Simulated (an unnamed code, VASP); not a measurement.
## One calculation of BAs, two programs

```xyz
2
Lattice="0.0194 2.3873 2.3873 2.3873 0.0194 2.3873 2.3873 2.3873 0.0194" Properties=species:S:1:pos:R:3 pbc="T T T"
B     0.0016    0.0016    0.0016
As    1.1969    1.1969    1.1969
```

Change from the starting cell: epitaxial_111 strain -1.0%.

Alike in both runs: task single point; functional r2SCAN; k mesh 10 × 10 × 10; occupations fermi-dirac, width 0.02 eV; non-collinear spin, spin-orbit coupling.

|  | VASP | unnamed code |
| --- | --- | --- |
| version | VASP 6.6.1 | unnamed code |
| potentials or method | VASP PAW PBE potentials, release 64 (B, As) | plane waves, PAW |
| plane-wave cutoff (eV) | 520 | 500 |
| valence electrons in the cell | 8 | 18 |

|  | VASP | unnamed code | unnamed code less VASP |
| --- | --- | --- | --- |
| pressure (GPa) | 2.9 | 2.6 | -0.29 |
| traceless stress, the component that is largest in VASP (GPa) | -1.34 | -1.33 | +0.007 |

VASP's potentials were made for PBE, not for r2SCAN. VASP's potentials hold 8 valence electrons a cell and the unnamed code's 18, so a difference there can come from the potentials and not from the codes.

Time and hardware:

|  | VASP | unnamed code |
| --- | --- | --- |
| wall time | not given | 5.7 s |
| run on | 1 core | 2 threads |
| processor | virtual AMD Turin | AMD EPYC 7R13 (Zen 3) |
| GPUs | none | 1 NVIDIA H100 GPU |
| launch command | `mpirun -np 1 vasp_ncl > vasp.out` | not recorded |

Each run was timed once on a host shared with other jobs, which can slow it. A time includes anything else that the run computed. The unnamed code was a development build. These times show the scale of the cost.
